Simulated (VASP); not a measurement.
# B2O3 (Cmc2_1) in VASP: single point with LDA

Aim: the single point of B2O3 with LDA.

Program: VASP 6.6.1. These are calculated values, not measurements. Logs are shortened: lines on timing, memory, paths and dates and some standing lists are left out, and cuts for length are marked.

## 1. The cell of the first run

The structure is orthorhombic, space group Cmc2_1 (No. 36). Conventional cell: a = 7.806 Å, b = 4.616 Å, c = 4.131 Å, α = 90.00°, β = 90.00°, γ = 90.00°. Within 1.8 Å of B (site symmetry 1) lie 4 O at 1.37 to 1.51 Å. O (site symmetry m) has 2 B at 1.37 Å within 1.8 Å. Within 2.0 Å of O (site symmetry 1) lie 3 B at 1.49 to 1.51 Å.

## 2. Single point, LDA (strained cell)

INCAR reads:

```
SYSTEM = B2O3
ALGO = Normal
EDIFF = 1E-6
ENCUT = 600
GGA = CA
GGA_COMPAT = .False.
ISIF = 2
ISMEAR = 0
LASPH = .True.
LCHARG = .True.
LELF = .True.
LREAL = .False.
LVHAR = .True.
LWAVE = .False.
NBANDS = 35
NELM = 120
PREC = Accurate
SIGMA = 0.02
```

KPOINTS reads:

```
k-points
0
Gamma
  6 6 6
  0 0 0
```

POSCAR reads:

```
B2O3
1.0
    3.9028299274     -2.3079239339      0.0000000000
    3.9028299274      2.3079239339      0.0000000000
    0.0000000000      0.0000000000      4.1309493444
B O
4 6
Direct
    0.0081679955      0.3234772393      0.5675594858
    0.9918320045      0.6765227607      0.0675594858
    0.3234772393      0.0081679955      0.0675594858
    0.6765227607      0.9918320045      0.5675594858
    0.7608111791      0.2391888209      0.5037555099
    0.2391888209      0.7608111791      0.0037555099
    0.9175265381      0.6594269341      0.4168637543
    0.0824734619      0.3405730659      0.9168637543
    0.6594269341      0.9175265381      0.9168637543
    0.3405730659      0.0824734619      0.4168637543
```

Potentials or basis: VASP PAW LDA potentials, release 64 (B, O).

Launch:

```
> cat potpaw_LDA.64/B/POTCAR potpaw_LDA.64/O/POTCAR > POTCAR
> mpirun -np 1 vasp_std > vasp.out
```

OUTCAR:

```text
SYSTEM = B2O3
   EDIFF = 1E-6
   ENCUT = 600
   GGA = CA
   ISIF = 2
   ISMEAR = 0
   LASPH = .True.
   LREAL = .False.
   NELM = 120
   PREC = Accurate

 ion  position               nearest neighbor table
   1  0.008  0.323  0.568-   5 1.37   8 1.49  10 1.51   7 1.51
   2  0.992  0.677  0.068-   6 1.37   7 1.49   9 1.51   8 1.51
   3  0.323  0.008  0.068-   6 1.37  10 1.49   8 1.51   9 1.51
   4  0.677  0.992  0.568-   5 1.37   9 1.49   7 1.51  10 1.51
   5  0.761  0.239  0.504-   1 1.37   4 1.37
   6  0.239  0.761  0.004-   2 1.37   3 1.37
   7  0.918  0.659  0.417-   2 1.49   4 1.51   1 1.51
   8  0.082  0.341  0.917-   1 1.49   3 1.51   2 1.51
   9  0.659  0.918  0.917-   4 1.49   2 1.51   3 1.51
  10  0.341  0.082  0.417-   3 1.49   1 1.51   4 1.51

  LATTYP: Found a base centered orthorhombic cell.
 ALAT       =     4.6158478678
 B/A-ratio  =     1.6910565682
 C/A-ratio  =     0.8949491974

  Lattice vectors:

 A1 = (  -3.9028299274,  -2.3079239339,   0.0000000000)
 A2 = (   3.9028299274,  -2.3079239339,   0.0000000000)
 A3 = (   0.0000000000,   0.0000000000,   4.1309493444)

Analysis of symmetry for initial positions (statically):
=====================================================================
 Subroutine PRICEL returns:
 Original cell was already a primitive cell.

 Routine SETGRP: Setting up the symmetry group for a
 base centered orthorhombic supercell.

 Subroutine GETGRP returns: Found  4 space group operations
 (whereof  2 operations were pure point group operations)
 out of a pool of  8 trial point group operations.

The static configuration has the point symmetry C_1h.
 The point group associated with its full space group is C_2v.

Analysis of symmetry for dynamics (positions and initial velocities):
=====================================================================
 Subroutine PRICEL returns:
 Original cell was already a primitive cell.

 Routine SETGRP: Setting up the symmetry group for a
 base centered orthorhombic supercell.

 Subroutine GETGRP returns: Found  4 space group operations
 (whereof  2 operations were pure point group operations)
 out of a pool of  8 trial point group operations.

The dynamic configuration has the point symmetry C_1h.
[... 115 lines left out ...]
   NELM   =    120;   NELMIN=  2; NELMDL= -5     # of ELM steps
   EDIFF  = 0.1E-05   stopping-criterion for ELM
   LREAL  =      F    real-space projection
   EDIFFG = 0.1E-04   stopping-criterion for IOM
   NSW    =      0    number of steps for IOM
   IBRION =     -1    ionic relax: 0-MD 1-quasi-New 2-CG
   NFREE  =      0    steps in history (QN), initial steepest desc. (CG)
   ISIF   =      2    stress and relaxation
   ISYM   =      2    0-nonsym 1-usesym 2-fastsym
   POTIM  = 0.5000    time-step for ionic-motion
   TEBEG  =    0.0;   TEEND  =   0.0 temperature during run
   PSTRESS=    0.0 pullay stress
   NELECT =      48.0000    total number of electrons
   NUPDOWN=      -1.0000    fix difference up-down
   EMIN   =  10.00;   EMAX   =-10.00  energy-range for DOS
   EFERMI =   0.00;   METHOD = LEGACY
   ISMEAR =     0;   SIGMA  =   0.02  broadening in eV -4-tet -1-fermi 0-gaus
   EFERMI_NEDOS =   21; number of points for ismear=-14 and -15
   IALGO  =     38    algorithm
   IMIX   =      4    mixing-type and parameters
     AMIX     =   0.40;   BMIX     =  1.00
     AMIX_MAG =   1.60;   BMIX_MAG =  1.00
  volume/ion in A,a.u.               =       7.44        50.22
  Fermi-wavevector in a.u.,A,eV,Ry     =   1.414474  2.672968 27.221669  2.000736
  Thomas-Fermi vector in A             =   2.536012
   LORBIT       =      0    0 simple, 1 ext, 2 COOP (PROOUT), +10 PAW based schemes
   GGA     = CA    functional components
   LHFCALC =     F    Hartree Fock is set to
   AEXX    =    0.0000 exact exchange contribution
   IVDW    =     0    specifies the selected vdW correction
   LEPSILON=     F    determine dielectric tensor
   LRPA    =     F    only Hartree local field effects (RPA)
 non-spin polarized calculation
 Gauss-broadening in eV      SIGMA  =   0.02
  energy-cutoff  :      600.00
  volume of cell :       74.42
 maximum number of plane-waves:      2510
   NGX = 19   NGY = 19   NGZ = 17

 number of electron      47.9999994 magnetization

 Free energy of the ion-electron system (eV)
  ---------------------------------------------------
  ext. energy  EPLUGINS =         0.00000000
  ---------------------------------------------------
  free energy    TOTEN  =       -89.22915148 eV

  energy without entropy =      -89.22915148  energy(sigma->0) =      -89.22915148

 E-fermi :   2.9340     XC(G=0): -11.6666

 val. band max:        2.7434027991   @ k =  -0.1667   0.1667   0.3333
 cond. band min:      11.0917236527   @ k =   0.0000   0.0000   0.0000
 fundamental gap:      8.3483208536
 Fermi energy:         2.9340482164

 k-point     1 :       0.0000    0.0000    0.0000
  band No.  band energies     occupation
      1     -19.2486      2.00000
      2     -16.2172      2.00000
      3     -16.0856      2.00000
      4     -15.8427      2.00000
      5     -14.9521      2.00000
      6     -14.8515      2.00000
[... 901 lines left out ...]
     34      16.4575      0.00000
     35      16.7882      0.00000

 [... further k-points ...]
[... 5 lines left out ...]
  --------------------------------------------------------------------------------------
  -------------------------------------------------------------------------------------
  Total       -1.0754746     -1.3243351     -1.9084027      0.0000000      0.0000000      0.0000000
  in kB      -23.1541990    -28.5119870    -41.0865447      0.0000000      0.0000000      0.0000000
  external PRESSURE =     -30.9175769 kB  Pullay stress =       0.0000000 kB

 VOLUME and BASIS-vectors are now :
 -----------------------------------------------------------------------------
  energy-cutoff  :      600.00
  volume of cell :       74.42
      direct lattice vectors                 reciprocal lattice vectors
     3.902829927 -2.307923934  0.000000000     0.128112167 -0.216644922  0.000000000
     3.902829927  2.307923934  0.000000000     0.128112167  0.216644922  0.000000000
     0.000000000  0.000000000  4.130949344     0.000000000  0.000000000  0.242075106

 POSITION                                       TOTAL-FORCE (eV/Angst)
 -----------------------------------------------------------------------------------
      1.29435      0.72771      2.34456         0.018999      0.021585     -0.006883
      6.51130     -0.72771      0.27908        -0.018999     -0.021585     -0.006883
      1.29435     -0.72771      0.27908         0.018999     -0.021585     -0.006883
      6.51130      0.72771      2.34456        -0.018999      0.021585     -0.006883
      3.90283     -1.20386      2.08099         0.000000      0.005348     -0.010467
      3.90283      1.20386      0.01551         0.000000     -0.005348     -0.010467
      6.15458     -0.59567      1.72204        -0.000578     -0.000035      0.012116
      1.65108      0.59567      3.78752         0.000578      0.000035      0.012116
      6.15458      0.59567      3.78752        -0.000578      0.000035      0.012116
      1.65108     -0.59567      1.72204         0.000578     -0.000035      0.012116
 -----------------------------------------------------------------------------------
    total drift:                               -0.000001      0.000000     -0.000480

  FREE ENERGIE OF THE ION-ELECTRON SYSTEM (eV)
  ---------------------------------------------------
  free  energy   TOTEN  =       -89.2291514834 eV

  energy  without entropy=      -89.2291514834  energy(sigma->0) =      -89.22915148
```

stdout:

```text
POSCAR found type information on POSCAR B O
 POSCAR found :  2 types and      10 ions
 scaLAPACK will be used
 LDA part: xc-table for (Slater(with rela. corr.)+CA(PZ))
 , standard interpolation
 POSCAR, INCAR and KPOINTS ok, starting setup
 FFT: planning ... GRIDC
 FFT: planning ... GRID_SOFT
 FFT: planning ... GRID
 WAVECAR not read
 entering main loop
```

Run time: 2.4 min. Hardware: 1 thread of Intel Xeon (Emerald Rapids), shared host; peak memory 0.24 GiB.

Results:

- Free energy: -89.2292 eV
- Pressure: -3.1 GPa
- Largest force: 0.030 eV/Å
- Band gap on the k mesh: 8.35 eV (least direct gap 8.60 eV)

Forces in eV/Å, atoms in the order of the input:
```
B    0.019  0.022 -0.007
B   -0.019 -0.022 -0.007
B    0.019 -0.022 -0.007
B   -0.019  0.022 -0.007
O    0.000  0.005 -0.010
O    0.000 -0.005 -0.010
O   -0.001  0.000  0.012
O    0.001  0.000  0.012
O   -0.001  0.000  0.012
O    0.001  0.000  0.012
```

Caveat: the cell differs from its parent crystal (strained cell); the cell stands under tension. A k mesh can miss the band edges.
